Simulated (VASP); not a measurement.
# LiHf7O16 (a cell with a defect) in VASP: notebook

Aim: see how the results for LiHf7O16 (a cell with a defect) move with the level of theory and the settings. Levels: PBE, LDA. Tasks: single point.

Program: VASP 6.6.1. These are calculated values, not measurements. Logs are shortened: lines on timing, memory, paths and dates and some standing lists are left out, and cuts for length are marked.

### Step 1. The cell of the first run

The cell holds a defect, 24 atoms: a = 7.471 Å, b = 6.784 Å, c = 7.336 Å, α = 63.75°, β = 65.72°, γ = 61.72°.

### Step 2. Single point, PBE, collinear spin

INCAR reads:

```
PREC = Accurate ; ENCUT = 650
EDIFF = 1E-6 ; ISMEAR = -1
SIGMA = 0.01 ; LREAL = False
LASPH = True ; NELM = 200
ALGO = Normal ; ISIF = 2
LWAVE = False ; LCHARG = True
ISPIN = 2 ; MAGMOM = 0 0 0 -0.01 0 0 0 0 0 0 0 0 0.01 0 0.01 0 0.08 0.2 0.08 0.2 0.12 0.12 0.14 0.1
LORBIT = 11 ; NUPDOWN = 1.0
LMAXMIX = 4 ; GGA = PE
LELF = True ; LVHAR = True
NELECT = 171.0 ; NBANDS = 106
GGA_COMPAT = False
```

KPOINTS reads:

```
Automatic mesh
0
Gamma
  1 1 1
```

POSCAR reads:

```
LiHf7O16
1.0
   -0.8929106187      5.2124939765      5.2775973300
    4.2687115496      0.0000000000      5.2725637241
    5.1616221682      5.2124939765     -0.0050336059
Hf Li O
7 1 16
Direct
    0.4441941226      0.2645456629      0.0198050691
    0.9322349471      0.7711094839      0.5132950679
    0.0210210444      0.7744684831      0.9381248267
    0.5090395957      0.2832605065      0.4498511458
    0.0607224216      0.2320187098      0.4879023939
    0.5533728132      0.7332099000      0.9806035907
    0.9857853815      0.2255080203      0.0563221319
    0.5059247524      0.6789048327      0.5417243284
    0.1051169899      0.8599121902      0.6138387930
    0.6492884806      0.3341178941      0.0959847678
    0.1009646690      0.4172619452      0.1353062826
    0.6175149975      0.9319135127      0.6478797553
    0.3516041748      0.6525856224      0.9219788289
    0.8655795871      0.1657628264      0.3839921504
    0.3874206232      0.1132313238      0.3597603356
    0.8947121784      0.5800225566      0.8668247174
    0.3005120303      0.0263709904      0.0510560237
    0.8125657314      0.5274533285      0.5390801603
    0.0487663440      0.1255860239      0.8030987804
    0.5454847003      0.6151127162      0.2920063628
    0.1960265639      0.4768614105      0.4714789772
    0.7008582735      0.9667601551      0.9687936548
    0.4524381191      0.3616814040      0.7116311097
    0.9590197816      0.8756124150      0.1963915288
```

Potentials or basis: VASP PAW PBE potentials, release 64 (Hf_pv, Li_sv, O).

Command:

```
$ cat potpaw_PBE.64/Hf_pv/POTCAR potpaw_PBE.64/Li_sv/POTCAR potpaw_PBE.64/O/POTCAR > POTCAR
$ mpirun -np 1 vasp_gam > vasp.out
```

OUTCAR:

```text
PREC = Accurate
   ENCUT = 650
   EDIFF = 1E-6
   ISMEAR = -1
   LREAL = False
   LASPH = True
   NELM = 200
   ISIF = 2
   ISPIN = 2
   LORBIT = 11
   NUPDOWN = 1.0
   GGA = PE
   NELECT = 171.0

 ion  position               nearest neighbor table
   1  0.444  0.265  0.020-  23 2.04  22 2.08  10 2.12  15 2.18  11 2.20  17 2.22  13 2.22   6 3.42
                             3 3.42   4 3.45   5 3.45   7 3.45   6 3.51
   2  0.932  0.771  0.513-  24 2.06  21 2.07  12 2.08   9 2.12  18 2.13  14 2.28  16 2.29   5 3.39
                             4 3.41   6 3.43   7 3.44   3 3.45   5 3.59
   3  0.021  0.774  0.938-   9 2.07  22 2.08  24 2.10  11 2.14  13 2.17  19 2.22  16 2.26   7 3.40
                             5 3.41   1 3.42   2 3.45   6 3.51   7 3.55
   4  0.509  0.283  0.450-  23 2.04  21 2.05  20 2.12  12 2.13  15 2.18  14 2.29  10 2.30   8 3.03
                             2 3.41   5 3.42   1 3.45   6 3.46   7 3.52
   5  0.061  0.232  0.488-  18 2.04  19 2.07  15 2.10   9 2.18  14 2.18  21 2.26  11 2.28   2 3.39
                             3 3.41   4 3.42   1 3.45   7 3.46   2 3.59
   6  0.553  0.733  0.981-  20 2.04  13 2.07  17 2.08  12 2.18  16 2.19  22 2.28  10 2.28   1 3.42
                             2 3.43   7 3.44   4 3.46   1 3.51   3 3.51
   7  0.986  0.226  0.056-  19 2.06  17 2.08  16 2.11  14 2.11  10 2.19  24 2.20  11 2.21   3 3.40
                             2 3.44   6 3.44   1 3.45   5 3.46   4 3.52   3 3.55
   8  0.506  0.679  0.542-  20 1.94  18 2.01  23 2.09   4 3.03
   9  0.105  0.860  0.614-   3 2.07   2 2.12   5 2.18
  10  0.649  0.334  0.096-   1 2.12   7 2.19   6 2.28   4 2.30
  11  0.101  0.417  0.135-   3 2.14   1 2.20   7 2.21   5 2.28
  12  0.618  0.932  0.648-   2 2.08   4 2.13   6 2.18
  13  0.352  0.653  0.922-   6 2.07   3 2.17   1 2.22
  14  0.866  0.166  0.384-   7 2.11   5 2.18   2 2.28   4 2.29
  15  0.387  0.113  0.360-   5 2.10   1 2.18   4 2.18
  16  0.895  0.580  0.867-   7 2.11   6 2.19   3 2.26   2 2.29
  17  0.301  0.026  0.051-   7 2.08   6 2.08   1 2.22
  18  0.813  0.527  0.539-   8 2.01   5 2.04   2 2.13
  19  0.049  0.126  0.803-   7 2.06   5 2.07   3 2.22
  20  0.545  0.615  0.292-   8 1.94   6 2.04   4 2.12
  21  0.196  0.477  0.471-   4 2.05   2 2.07   5 2.26
  22  0.701  0.967  0.969-   1 2.08   3 2.08   6 2.28
  23  0.452  0.362  0.712-   1 2.04   4 2.04   8 2.09
  24  0.959  0.876  0.196-   2 2.06   3 2.10   7 2.20

  LATTYP: Found a base centered monoclinic cell.
 ALAT       =    10.3232492453
 B/A-ratio  =     1.0098552990
 C/A-ratio  =     0.6571515134
 COS(beta)  =    -0.6284796799

  Lattice vectors:

 A1 = (  -5.1616221683,   5.2124939765,   0.0050336059)
 A2 = (  -5.1616221682,  -5.2124939765,   0.0050336059)
 A3 = (   4.2687115496,   0.0000000000,   5.2725637241)

Analysis of symmetry for initial positions (statically):
=====================================================================
 Subroutine PRICEL returns:
 Original cell was already a primitive cell.

 Routine SETGRP: Setting up the symmetry group for a
 base centered monoclinic supercell.

 Subroutine GETGRP returns: Found  1 space group operations
 (whereof  1 operations were pure point group operations)
 out of a pool of  4 trial point group operations.

The static configuration has the point symmetry C_1 .

Analysis of symmetry for dynamics (positions and initial velocities):
=====================================================================
 Subroutine PRICEL returns:
 Original cell was already a primitive cell.

 Routine SETGRP: Setting up the symmetry group for a
 base centered monoclinic supercell.

 Subroutine GETGRP returns: Found  1 space group operations
 (whereof  1 operations were pure point group operations)
 out of a pool of  4 trial point group operations.

The dynamic configuration has the point symmetry C_1 .

Analysis of structural, dynamic, and magnetic symmetry:
=====================================================================
 Subroutine PRICEL returns:
 Original cell was already a primitive cell.

[... 46 lines left out ...]
  ---------------------------------------------------
  free energy    TOTEN  =      -220.06653026 eV

  energy without entropy =     -220.06652972  energy(sigma->0) =     -220.06652999

 E-fermi :   2.5369     XC(G=0): -11.0642

 val. band max:        2.4051472044   @ k =   0.0000   0.0000   0.0000
 cond. band min:       2.6686551960   @ k =   0.0000   0.0000   0.0000
 fundamental gap:      0.2635079916
 Fermi energy:         2.6117560583

 spin component 1

 k-point     1 :       0.0000    0.0000    0.0000
  band No.  band energies     occupation
      1     -40.5505      1.00000
      2     -27.3206      1.00000
      3     -27.2424      1.00000
      4     -27.2187      1.00000
      5     -27.1872      1.00000
      6     -27.1505      1.00000
[... 89 lines left out ...]
     96       8.2451      0.00000
     97       8.3121      0.00000
 Fermi energy:         2.5369012709

 spin component 2

 k-point     1 :       0.0000    0.0000    0.0000
  band No.  band energies     occupation
      1     -40.5525      1.00000
      2     -27.3239      1.00000
      3     -27.2466      1.00000
      4     -27.2230      1.00000
      5     -27.1912      1.00000
      6     -27.1551      1.00000
[... 89 lines left out ...]
     96       8.2644      0.00000
     97       8.3219      0.00000
 [bands above 97 left out]

------------------------ aborting loop because EDIFF is reached ----------------------------------------

  FORCE on cell =-STRESS in cart. coord.  units (eV):
  Direction    XX          YY          ZZ          XY          YZ          ZX
  --------------------------------------------------------------------------------------
  -------------------------------------------------------------------------------------
  Total       12.6949266     12.1482163      9.6489638     -0.6844166      0.5076999      0.4435094
  in kB       71.6332101     68.5483073     54.4458644     -3.8619334      2.8647803      2.5025747
  external PRESSURE =      64.8757939 kB  Pullay stress =       0.0000000 kB

 VOLUME and BASIS-vectors are now :
 -----------------------------------------------------------------------------
  energy-cutoff  :      650.00
  volume of cell :      283.94
      direct lattice vectors                 reciprocal lattice vectors
    -0.892910619  5.212493977  5.277597330    -0.096792351  0.095923372  0.078363895
     4.268711550  0.000000000  5.272563724     0.096977163 -0.095923372  0.111147536
     5.161622168  5.212493977 -0.005033606     0.096792351  0.095923372 -0.078363895

 POSITION                                       TOTAL-FORCE (eV/Angst)
 -----------------------------------------------------------------------------------
      0.83487      2.41859      3.73901         0.217317      0.072435      0.030206
      5.10868      7.53482      8.98310         0.126034      0.035264      0.179370
      8.12946      4.99954      4.18965        -0.329538     -0.042577      0.026264
      3.07659      4.99821      4.17775        -0.132469      0.025660     -0.023369
      3.45457      2.85970      1.54135        -0.264244      0.028637     -0.056376
      7.69725      7.99584      6.78144        -0.259401      0.052336      0.141824
[... 16 lines left out ...]
      4.81310      6.06770      4.29119        -0.139871     -0.017689     -0.325875
      3.89512      6.02257      9.67705         0.061523      0.105634     -0.243880
 -----------------------------------------------------------------------------------
    total drift:                               -0.000419      0.000055     -0.000307

  FREE ENERGIE OF THE ION-ELECTRON SYSTEM (eV)
  ---------------------------------------------------
  free  energy   TOTEN  =      -220.0665302623 eV

  energy  without entropy=     -220.0665297246  energy(sigma->0) =     -220.06652999

 total charge

# of ion       s       p       d       tot
------------------------------------------
    1        0.315   6.640   1.513   8.468
    2        0.323   6.653   1.538   8.514
    3        0.317   6.639   1.500   8.457
    4        0.318   6.615   1.535   8.469
    5        0.315   6.620   1.518   8.454
    6        0.318   6.634   1.501   8.453
[... 16 lines left out ...]
   23        1.564   3.500   0.000   5.065
   24        1.558   3.536   0.000   5.094
--------------------------------------------------
tot         29.157 103.036  10.641 142.834

 magnetization (x)

# of ion       s       p       d       tot
------------------------------------------
    1       -0.001  -0.002  -0.010  -0.012
    2       -0.001  -0.002  -0.011  -0.014
    3       -0.001  -0.002  -0.008  -0.010
    4       -0.001  -0.002  -0.013  -0.017
    5       -0.001  -0.002  -0.011  -0.014
    6       -0.001  -0.002  -0.011  -0.014
[... 16 lines left out ...]
   23        0.002   0.115   0.000   0.117
   24        0.001   0.080   0.000   0.081
--------------------------------------------------
tot          0.008   0.881  -0.071   0.817
```

Wall time 4.1 min (1 thread of Intel Xeon (Emerald Rapids), shared host); peak memory 0.7 GiB.

Results:

```yaml
Free_energy: -220.0665 eV
Largest_force: 0.457 eV/Å
Net_moment: 1.00 μB per cell
Site_moments: Hf -0.01, -0.02 (each value once); Li -0.00; O -0.00, +0.00, +0.01, +0.07, +0.17, +0.11, +0.10, +0.12, +0.08 (each value once) μB
Valence_electrons_inside_the_program's_atomic_spheres: Hf 8.47, 8.51, 8.46, 8.45, 8.52 (each value once); Li 2.06; O 5.11, 5.10, 5.09, 5.08, 5.04, 5.07 (each value once)
```

Forces on the atoms (eV/Å):
```
Hf   0.217  0.072  0.030
Hf   0.126  0.035  0.179
Hf  -0.330 -0.043  0.026
Hf  -0.132  0.026 -0.023
Hf  -0.264  0.029 -0.056
Hf  -0.259  0.052  0.142
Hf   0.325 -0.073 -0.032
Li   0.033  0.018  0.006
O    0.407 -0.003 -0.208
O   -0.090  0.117 -0.026
O   -0.229  0.121  0.050
O    0.001  0.052  0.112
O    0.179 -0.041 -0.090
O   -0.265 -0.158  0.182
O    0.190 -0.229  0.118
O    0.209 -0.028 -0.037
O    0.114  0.011 -0.192
O    0.025  0.149 -0.015
O   -0.039 -0.077  0.170
O   -0.070 -0.088 -0.102
O   -0.087 -0.004  0.088
O    0.017 -0.025  0.248
O   -0.140 -0.018 -0.326
O    0.062  0.106 -0.244
```

Caveat: the k points lie up to 1.11 Å⁻¹ apart, too coarse for converged energies, forces and pressures; the cell carries a net charge on a neutralising background, which shifts energy and pressure; the cell is charged against a uniform background, so pressure and absolute levels hang on convention; spin-orbit coupling is left out, which moves the levels of the heavy elements; the total moment is fixed, so each spin has its own Fermi level and the state may be an excited one.

(Continued in part 2 of 2.)
